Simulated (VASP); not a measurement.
# BeZn7O8 (Cm) in VASP: a series of runs

BeZn7O8 is run at these levels: PBEsol; tasks: single point.

All numbers are computed with VASP 6.6.1; they aren't measurements. Logs are shortened: lines on timing, memory, paths and dates and some standing lists are left out, and cuts for length are marked.

### Step 1. The cell of the first run

It takes space group Cm (No. 8, monoclinic). The conventional cell has a = 10.238 Å, b = 6.309 Å, c = 7.475 Å, α = 90.00°, β = 132.88°, γ = 90.00°. Within 2.2 Å of Be (site symmetry m) lie 4 O at 1.68 to 1.72 Å. Within 2.6 Å of Zn (site symmetry 1) lie 4 O at 1.95 to 2.01 Å. Zn (site symmetry m) has 4 O at 1.93 to 2.00 Å within 2.6 Å. Zn (site symmetry 1) has 4 O at 1.94 to 1.99 Å within 2.6 Å. Zn (site symmetry m) has 4 O at 1.94 to 1.97 Å within 2.6 Å. Zn (site symmetry m) has 4 O at 1.94 to 1.96 Å within 2.6 Å. Within 2.2 Å of O (site symmetry m) lie 1 Be at 1.68 Å and 3 Zn at 1.96 to 1.98 Å. Within 2.6 Å of O (site symmetry m) lie 4 Zn at 1.93 to 1.94 Å.

### Step 2. Single point, PBEsol

File INCAR:

```
SYSTEM = BeZn7O8
  PREC = Accurate
  ENCUT = 520
  EDIFF = 1E-7
  ISMEAR = 0
  SIGMA = 0.1
  LREAL = Auto
  LASPH = .TRUE.
  NELM = 80
  ALGO = Normal
  ISIF = 2
  LWAVE = .FALSE.
  LCHARG = .FALSE.
  GGA = PS
  NBANDS = 81
```

File KPOINTS:

```
regular mesh
0
G
  4 4 4
  0 0 0
```

File POSCAR:

```
BeZn7O8
1.0
    3.1543334380     -0.0149460364      5.1188762983
    3.1543334380      0.0149460364     -5.1188762983
   -3.1543334380      5.4772812743     -0.0161418178
Be Zn O
1 7 8
Direct
    0.1683370600      0.1629869033      0.3313239633
    0.1645976248      0.1637179074      0.8360146695
    0.6653743974      0.6669624275      0.3323368249
    0.6722967621      0.6714170447      0.8360146695
    0.0920231545      0.5868131334      0.1738935289
    0.5870803955      0.0818703744      0.1738935289
    0.0925235016      0.5682931163      0.6608166179
    0.5696306347      0.0895395498      0.6591701846
    0.3301658917      0.9968146922      0.3269805839
    0.8552138036      0.4790359440      0.3342497476
    0.3546646552      0.9698326141      0.8357911835
    0.8659585694      0.4811265282      0.8357911835
    0.2618311171      0.3695070518      0.1850080296
    0.2695368723      0.3610989402      0.6306358126
    0.8155009778      0.9231769125      0.1850080296
    0.7632645822      0.8998068600      0.6630714422
```

Potentials or basis: VASP PAW PBE potentials, release 64 (Be, Zn, O).

Run with:

```
> cat potpaw_PBE.64/Be/POTCAR potpaw_PBE.64/Zn/POTCAR potpaw_PBE.64/O/POTCAR > POTCAR
> mpirun -np 1 vasp_std > vasp.out
```

OUTCAR:

```text
SYSTEM = BeZn7O8
   PREC = Accurate
   ENCUT = 520
   EDIFF = 1E-7
   ISMEAR = 0
   LREAL = Auto
   LASPH = .TRUE.
   NELM = 80
   ISIF = 2
   GGA = PS

 ion  position               nearest neighbor table
   1  0.168  0.163  0.331-   9 1.68  14 1.72  15 1.72  13 1.72
   2  0.165  0.164  0.836-  16 1.95  11 1.97  13 2.00  14 2.01
   3  0.665  0.667  0.332-  10 1.93  16 1.94  15 2.00  13 2.00
   4  0.672  0.671  0.836-  16 1.95  12 1.97  15 2.00  14 2.01
   5  0.092  0.587  0.174-  10 1.94  12 1.95   9 1.98  13 1.99
   6  0.587  0.082  0.174-  10 1.94  11 1.95   9 1.98  15 1.99
[... 8 lines left out ...]
  15  0.816  0.923  0.185-   1 1.72   6 1.99   3 2.00   4 2.00
  16  0.763  0.900  0.663-   3 1.94   2 1.95   4 1.95   8 1.96

  LATTYP: Found a base centered monoclinic cell.
 ALAT       =    10.2377962358
 B/A-ratio  =     0.6162133657
 C/A-ratio  =     0.7301335546
 COS(beta)  =    -0.6805073092

  Lattice vectors:

 A1 = (   3.1543334380,   0.0149460364,  -5.1188762983)
 A2 = (  -3.1543334380,   0.0149460364,  -5.1188762983)
 A3 = (   0.0000000000,   5.4623352379,   5.1027344805)

Analysis of symmetry for initial positions (statically):
=====================================================================
 Subroutine PRICEL returns:
 Original cell was already a primitive cell.

 Routine SETGRP: Setting up the symmetry group for a
 base centered monoclinic supercell.

 Subroutine GETGRP returns: Found  2 space group operations
 (whereof  2 operations were pure point group operations)
 out of a pool of  4 trial point group operations.

The static configuration has the point symmetry C_1h.

Analysis of symmetry for dynamics (positions and initial velocities):
=====================================================================
 Subroutine PRICEL returns:
 Original cell was already a primitive cell.

 Routine SETGRP: Setting up the symmetry group for a
 base centered monoclinic supercell.

 Subroutine GETGRP returns: Found  2 space group operations
 (whereof  2 operations were pure point group operations)
 out of a pool of  4 trial point group operations.

The dynamic configuration has the point symmetry C_1h.

 Subroutine INISYM returns: Found  2 space group operations
 (whereof  2 operations are pure point group operations),
 and found     1 'primitive' translations

----------------------------------------------------------------------------------------

                                     Primitive cell

  volume of cell :     176.8779

  direct lattice vectors                    reciprocal lattice vectors
     3.154333438 -0.014946036  5.118876298     0.158512094  0.091574814  0.097945067
     3.154333438  0.014946036 -5.118876298     0.158512094  0.090999087 -0.097411990
    -3.154333438  5.477281274 -0.016141818     0.000000000  0.182573900  0.000533077

  length of vectors
     6.012731275  6.012731275  6.320655833     0.207618079  0.207113528  0.182574678

  position of ions in fractional coordinates (direct lattice)
     0.168337060  0.162986903  0.331323963
     0.164597625  0.163717907  0.836014670
     0.665374397  0.666962428  0.332336825
     0.672296762  0.671417045  0.836014670
     0.092023154  0.586813133  0.173893529
     0.587080396  0.081870374  0.173893529
[... 8 lines left out ...]
     0.815500978  0.923176912  0.185008030
     0.763264582  0.899806860  0.663071442

  ion indices of the primitive-cell ions
   primitive index   ion index
                 1           1
                 2           2
                 3           3
                 4           4
                 5           5
                 6           6
[... 8 lines left out ...]
                15          15
                16          16

----------------------------------------------------------------------------------------

 KPOINTS: regular mesh

Automatic generation of k-mesh.
 Grid dimensions read from file:
 generate k-points for:    4    4    4

 Generating k-lattice:

  Cartesian coordinates                     Fractional coordinates (reciprocal lattice)
     0.039628024  0.022893703  0.024486267     0.250000000 -0.000000000 -0.000000000
     0.039628024  0.022749772 -0.024352997    -0.000000000  0.250000000  0.000000000
     0.000000000  0.045643475  0.000133269     0.000000000 -0.000000000  0.250000000

  Length of vectors
     0.051904520  0.051778382  0.045643670

  Shift w.r.t. Gamma in fractional coordinates (k-lattice)
     0.000000000  0.000000000  0.000000000

 Subroutine IBZKPT returns following result:
 ===========================================

 Found     24 irreducible k-points:

 Following reciprocal coordinates:
            Coordinates               Weight
  0.000000  0.000000  0.000000      1.000000
  0.250000  0.000000 -0.000000      4.000000
  0.500000  0.000000 -0.000000      2.000000
  0.000000  0.250000 -0.000000      4.000000
  0.250000  0.250000 -0.000000      4.000000
  0.500000  0.250000  0.000000      4.000000
[... 16 lines left out ...]
 -0.250000  0.250000  0.500000      2.000000
  0.500000  0.500000  0.500000      1.000000
   k-points           NKPTS =     24   k-points in BZ     NKDIM =     24   number of bands    NBANDS=     81
   number of dos      NEDOS =    301   number of ions     NIONS =     16
   total plane-waves  NPLWV = 110592
   dimension x,y,z NGX =    48 NGY =   48 NGZ =   48
   dimension x,y,z NGXF=    96 NGYF=   96 NGZF=   96
   ions per type =               1   7   8
   NGX,Y,Z   is equivalent  to a cutoff of  13.27, 13.27, 12.62 a.u.
   NGXF,Y,Z  is equivalent  to a cutoff of  26.54, 26.54, 25.25 a.u.
 SYSTEM =  BeZn7O8
   PREC   = accura    normal or accurate (medium, high low for compatibility)
   ISTART =      0    job   : 0-new  1-cont  2-samecut
   ICHARG =      2    charge: 1-file 2-atom 10-const
   ISPIN  =      1    spin polarized calculation?
   LNONCOLLINEAR =      F non collinear calculations
   LSORBIT =      F    spin-orbit coupling
   LASPH  =      T    aspherical Exc in radial PAW
   ENCUT  =  520.0 eV  38.22 Ry    6.18 a.u.  11.18 11.18 11.75*2*pi/ulx,y,z
   NELM   =     80;   NELMIN=  2; NELMDL= -5     # of ELM steps
   EDIFF  = 0.1E-06   stopping-criterion for ELM
   LREAL  =      T    real-space projection
   EDIFFG = 0.1E-05   stopping-criterion for IOM
   NSW    =      0    number of steps for IOM
   IBRION =     -1    ionic relax: 0-MD 1-quasi-New 2-CG
   NFREE  =      0    steps in history (QN), initial steepest desc. (CG)
   ISIF   =      2    stress and relaxation
   ISYM   =      2    0-nonsym 1-usesym 2-fastsym
   POTIM  = 0.5000    time-step for ionic-motion
   TEBEG  =    0.0;   TEEND  =   0.0 temperature during run
   PSTRESS=    0.0 pullay stress
   NELECT =     134.0000    total number of electrons
   NUPDOWN=      -1.0000    fix difference up-down
   EMIN   =  10.00;   EMAX   =-10.00  energy-range for DOS
   EFERMI =   0.00;   METHOD = LEGACY
   ISMEAR =     0;   SIGMA  =   0.10  broadening in eV -4-tet -1-fermi 0-gaus
   EFERMI_NEDOS =   21; number of points for ismear=-14 and -15
   IALGO  =     38    algorithm
   IMIX   =      4    mixing-type and parameters
     AMIX     =   0.40;   BMIX     =  1.00
     AMIX_MAG =   1.60;   BMIX_MAG =  1.00
  volume/ion in A,a.u.               =      11.05        74.60
  Fermi-wavevector in a.u.,A,eV,Ry     =   1.492400  2.820227 30.303683  2.227258
  Thomas-Fermi vector in A             =   2.604933
   LORBIT       =      0    0 simple, 1 ext, 2 COOP (PROOUT), +10 PAW based schemes
   GGA     = PS    functional components
   LHFCALC =     F    Hartree Fock is set to
   AEXX    =    0.0000 exact exchange contribution
   IVDW    =     0    specifies the selected vdW correction
   LEPSILON=     F    determine dielectric tensor
   LRPA    =     F    only Hartree local field effects (RPA)
 non-spin polarized calculation
 Gauss-broadening in eV      SIGMA  =   0.10
  energy-cutoff  :      520.00
  volume of cell :      176.88
 maximum number of plane-waves:      4778
 NGX is ok and might be reduce to    48

 number of electron     134.0000017 magnetization

 Free energy of the ion-electron system (eV)
  ---------------------------------------------------
  ext. energy  EPLUGINS =         0.00000000
  ---------------------------------------------------
  free energy    TOTEN  =       -82.15916299 eV

  energy without entropy =      -82.15916299  energy(sigma->0) =      -82.15916299

 E-fermi :   1.8861     XC(G=0): -11.3413

 val. band max:        1.4303569596   @ k =   0.0000   0.0000   0.0000
 cond. band min:       2.5014475188   @ k =   0.0000   0.0000   0.0000
 fundamental gap:      1.0710905593
 Fermi energy:         1.8861014322

 k-point     1 :       0.0000    0.0000    0.0000
  band No.  band energies     occupation
      1     -16.7978      2.00000
      2     -15.9817      2.00000
      3     -15.9409      2.00000
      4     -15.8658      2.00000
      5     -15.8327      2.00000
      6     -15.7529      2.00000
[... 71 lines left out ...]
     78      10.0218      0.00000
     79      10.1785      0.00000

 k-point     2 :       0.2500    0.0000   -0.0000
  band No.  band energies     occupation
      1     -16.6713      2.00000
      2     -16.0304      2.00000
      3     -15.9552      2.00000
      4     -15.9272      2.00000
      5     -15.8611      2.00000
      6     -15.7680      2.00000
[... 71 lines left out ...]
     78      10.0863      0.00000
     79      10.2812      0.00000
[... 1720 lines left out ...]
     78      10.2134      0.00000
     79      10.3931      0.00000

 k-point    24 :       0.5000    0.5000    0.5000
  band No.  band energies     occupation
      1     -16.2456      2.00000
      2     -16.1236      2.00000
      3     -16.1006      2.00000
      4     -16.0517      2.00000
      5     -15.9352      2.00000
      6     -15.8979      2.00000
[... 71 lines left out ...]
     78      10.2298      0.00000
     79      10.5440      0.00000
 [bands above 79 left out]

------------------------ aborting loop because EDIFF is reached ----------------------------------------

  FORCE on cell =-STRESS in cart. coord.  units (eV):
  Direction    XX          YY          ZZ          XY          YZ          ZX
  --------------------------------------------------------------------------------------
  -------------------------------------------------------------------------------------
  Total        0.9305865      0.9379553      1.0329286      0.0000000     -0.0309995     -0.0000000
  in kB        8.4293446      8.4960918      9.3563693      0.0000000     -0.2807961     -0.0000000
  external PRESSURE =       8.7606019 kB  Pullay stress =       0.0000000 kB

 VOLUME and BASIS-vectors are now :
 -----------------------------------------------------------------------------
  energy-cutoff  :      520.00
  volume of cell :      176.88
      direct lattice vectors                 reciprocal lattice vectors
     3.154333438 -0.014946036  5.118876298     0.158512094  0.091574814  0.097945067
     3.154333438  0.014946036 -5.118876298     0.158512094  0.090999087 -0.097411990
    -3.154333438  5.477281274 -0.016141818     0.000000000  0.182573900  0.000533077

 POSITION                                       TOTAL-FORCE (eV/Angst)
 -----------------------------------------------------------------------------------
      0.00000      1.81467      0.02204        -0.000000     -0.005805     -0.003913
     -1.60145      4.57907     -0.00899         0.008866      0.006848     -0.003795
      3.15433      1.82033     -0.01349        -0.000000     -0.015778     -0.011368
      1.60145      4.57907     -0.00899        -0.008866      0.006848     -0.003795
      1.59276      0.95986     -2.53558         0.009864      0.006019      0.018120
      1.56158      0.94491      2.58330        -0.009864      0.006019      0.018120
[... 8 lines left out ...]
      4.90079      1.01495     -0.55417         0.025175      0.014941      0.009812
      3.15433      3.63387     -0.70965        -0.000000      0.003465     -0.020579
 -----------------------------------------------------------------------------------
    total drift:                               -0.000019      0.001314     -0.008310

  FREE ENERGIE OF THE ION-ELECTRON SYSTEM (eV)
  ---------------------------------------------------
  free  energy   TOTEN  =       -82.1591629918 eV

  energy  without entropy=      -82.1591629918  energy(sigma->0) =      -82.15916299
```

Run time: 12 min. Hardware: 1 thread of Intel Xeon Platinum 8488C (Sapphire Rapids), shared host; peak memory 0.42 GiB.

What came out:

```
Free energy            : -82.1592 eV
Pressure               : 0.9 GPa
Largest force          : 0.036 eV/Å
Band gap on the k mesh : 1.07 eV
```

Forces on the atoms (eV/Å):
```
Be   0.000 -0.006 -0.004
Zn   0.009  0.007 -0.004
Zn   0.000 -0.016 -0.011
Zn  -0.009  0.007 -0.004
Zn   0.010  0.006  0.018
Zn  -0.010  0.006  0.018
Zn   0.000  0.004 -0.001
Zn   0.000 -0.012  0.004
O    0.000 -0.006 -0.036
O    0.000  0.003 -0.010
O   -0.006 -0.001  0.003
O    0.006 -0.001  0.003
O   -0.025  0.015  0.010
O    0.000 -0.025  0.024
O    0.025  0.015  0.010
O    0.000  0.003 -0.021
```

Levels at points of the mesh, in eV from the valence-band top:
```tsv
k point	band 65	band 66	band 67	band 68	band 69	band 70
(0.00, 0.00, 0.00)	-0.13	-0.01	0.00	1.07	4.97	5.61
(0.50, 0.00, 0.00)	-0.60	-0.55	-0.35	3.49	3.95	5.61
(0.00, 0.50, 0.00)	-0.59	-0.47	-0.41	3.60	4.00	5.64
(0.50, 0.50, 0.00)	-0.48	-0.26	-0.20	3.40	3.82	5.50
(0.00, 0.00, 0.50)	-0.50	-0.49	-0.25	3.23	3.56	6.17
(0.50, 0.50, 0.50)	-0.77	-0.74	-0.64	4.10	4.81	4.96
```

Caveat: the PAW data sets were made with another functional, which shifts forces and pressure a little.

### Step 3. Single point, PBEsol

This run uses another cell than the first one, of 11.18 Å³/atom.

File INCAR:

```
SYSTEM = BeZn7O8
PREC = Accurate
ENCUT = 520
EDIFF = 1E-6
ISMEAR = 0
SIGMA = 0.1
LREAL = Auto
LASPH = .True.
NELM = 80
ALGO = Normal
ISIF = 2
LWAVE = .False.
LCHARG = .True.
GGA = PS
LELF = .True.
LVHAR = .True.
NBANDS = 81
```

File KPOINTS:

```
Automatic mesh
0
Gamma
  4 4 4
  0 0 0
```

File POSCAR:

```
BeZn7O8
1.0
    3.1810000000      0.0000000000      5.1015000000
    3.1810000000      0.0000000000     -5.1015000000
   -3.1810000000      5.5096536189      0.0000000000
Be Zn O
1 7 8
Direct
    0.1666666700      0.1666666700      0.3333333300
    0.1666666700      0.1666666700      0.8333333300
    0.6666666700      0.6666666700      0.3333333300
    0.6666666700      0.6666666700      0.8333333300
    0.0833333300      0.5833333300      0.1666666700
    0.5833333300      0.0833333300      0.1666666700
    0.0833333300      0.5833333300      0.6666666700
    0.5833333300      0.0833333300      0.6666666700
    0.3576666700      0.9756666700      0.3333333300
    0.8576666700      0.4756666700      0.3333333300
    0.3576666700      0.9756666700      0.8333333300
    0.8576666700      0.4756666700      0.8333333300
    0.2743333300      0.3923333300      0.1666666700
    0.2743333300      0.3923333300      0.6666666700
    0.7743333300      0.8923333300      0.1666666700
    0.7743333300      0.8923333300      0.6666666700
```

Potentials or basis: VASP PAW PBE potentials, release 64 (Be, Zn, O).

Run with:

```
> cat potpaw_PBE.64/Be/POTCAR potpaw_PBE.64/Zn/POTCAR potpaw_PBE.64/O/POTCAR > POTCAR
> mpirun -np 1 vasp_std > vasp.out
```

Wall time 11 min (1 thread of Intel Xeon Platinum 8488C (Sapphire Rapids), shared host); peak memory 0.42 GiB.

The run converged. Its results:

```
Free energy            : -80.8766 eV
Pressure               : 3.2 GPa
Largest force          : 2.549 eV/Å
Band gap on the k mesh : 1.01 eV
```

Forces in eV/Å, atoms in the order of the input:
```
Be   0.000  0.002  0.110
Zn  -0.069 -0.043  0.094
Zn   0.000  0.081  0.127
Zn   0.069 -0.043  0.094
Zn  -0.064  0.042 -0.014
Zn   0.064  0.042 -0.014
Zn   0.000 -0.078  0.043
Zn   0.000 -0.004 -0.008
O    0.000 -0.015 -2.499
O    0.000 -0.007 -0.063
O   -0.008  0.011 -0.021
O    0.008  0.011 -0.021
O   -2.098  1.220  0.742
O    0.000 -2.432  0.763
O    2.098  1.220  0.742
O    0.000 -0.009 -0.075
```

Stress tensor (GPa, compression positive):
```
3.09 0.00 0.00
0.00 3.11 0.00
0.00 0.00 3.29
```

Levels at points of the mesh, in eV from the valence-band top:
| k point | band 63 | band 64 | band 65 | band 66 | band 67 | band 68 | band 69 | band 70 | band 71 | band 72 |
| --- | --- | --- | --- | --- | --- | --- | --- | --- | --- | --- |
| (0.00, 0.00, 0.00) | -0.86 | -0.80 | -0.11 | 0.00 | 0.00 | 1.01 | 5.38 | 5.52 | 5.60 | 5.79 |
| (0.50, 0.00, 0.00) | -1.09 | -0.80 | -0.68 | -0.60 | -0.52 | 3.78 | 3.90 | 6.08 | 6.18 | 6.28 |
| (0.00, 0.50, 0.00) | -1.09 | -0.75 | -0.71 | -0.57 | -0.50 | 3.73 | 3.93 | 6.08 | 6.19 | 6.40 |
| (0.50, 0.50, 0.00) | -0.90 | -0.54 | -0.51 | -0.31 | -0.31 | 3.62 | 3.74 | 5.53 | 5.80 | 6.00 |
| (0.00, 0.00, 0.50) | -1.27 | -0.62 | -0.56 | -0.48 | -0.34 | 3.39 | 3.55 | 6.40 | 6.42 | 6.64 |
| (0.50, 0.50, 0.50) | -1.27 | -1.25 | -0.94 | -0.90 | -0.90 | 4.78 | 4.94 | 4.96 | 5.12 | 6.11 |

Caveat: the cell stands under pressure; the PAW data sets were made with another functional, which shifts forces and pressure a little.
